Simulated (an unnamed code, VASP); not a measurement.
# In in VASP and in the unnamed code

File INCAR:

```
SYSTEM = In
ALGO     = Fast           ! electronic algorithm
EDIFF    = 1E-6           ! SCF threshold, eV
ENCUT    = 520            ! plane-wave cutoff, eV
GGA      = PE             ! functional
ISIF     = 2              ! what is computed and relaxed
ISMEAR   = 0              ! smearing method
LASPH    = .TRUE.         ! aspherical terms in the spheres
LCHARG   = .FALSE.        ! write CHGCAR
LREAL    = .FALSE.        ! projectors in reciprocal space
LWAVE    = .FALSE.        ! write WAVECAR
NBANDS   = 12             ! bands
NELM     = 80             ! most SCF steps
PREC     = Accurate       ! precision mode
SIGMA    = 0.15           ! smearing width, eV
```

Contents of KPOINTS:

```
k-points
0
G
  20 20 20
  0 0 0
```

POSCAR

```
In
1.0
   -1.6546076250      1.6261500000      2.4739500000
    1.6546076250     -1.6261500000      2.4739500000
    1.6546076250      1.6261500000     -2.4739500000
In
1
Direct
    0.0000000000      0.0000000000      0.0000000000
```

Input for the unnamed code:

```yaml
crystal:
  lattice:
    - [-1.654607625, 1.62615, 2.47395]
    - [1.654607625, -1.62615, 2.47395]
    - [1.654607625, 1.62615, -2.47395]
  atoms:
    - { symbol: In, position: [0.0, 0.0, 0.0] }
basis:
  ecutwfc: 420
kpoints:
  mp_grid: { grid: [20, 20, 20] }
hamiltonian:
  xc: pbe
scf:
  occupations: { method: gaussian, width: 0.15 }
output:
  forces: true
  stress: true
  eigenvalues: true
```

Change from the starting cell: strain +0.0175 x Voigt [1, 0, 0, 0, 0, 0], atoms carried along.

Alike in both runs: task single point; functional PBE; k mesh 20 × 20 × 20; occupations gaussian, width 0.15 eV; no spin polarisation.

|  | VASP | unnamed code |
| --- | --- | --- |
| version | VASP 6.6.1 | unnamed code |
| potentials or method | VASP PAW PBE potentials, release 64 (In_d) | scalar-relativistic, plane waves, PAW |
| plane-wave cutoff (eV) | 520 | 420 |
| valence electrons in the cell | 13 | 13 |

|  | VASP | unnamed code | unnamed code less VASP |
| --- | --- | --- | --- |
| gap on the k mesh at the Fermi level (eV) | none | none | - |
| pressure (GPa) | 1.2 | 1.3 | +0.08 |
| traceless stress, the component that is largest in VASP (GPa) | 0.22 | 0.22 | -0.003 |

A gap of «none» marks a metal or a gap that the smearing closes.

Run times:

- unnamed code: 15 s of wall time on 1 thread of an Arm Neoverse V2, started by `dft run input.yaml --threads 1 --pin off --max-ram 2560MiB --backend cpu --events-out ev --progress --plain --runs-dir out`.

Each time is that of a single run on a shared host, so it is rough. A run may also have computed things that aren't shown. The unnamed code was a development build.
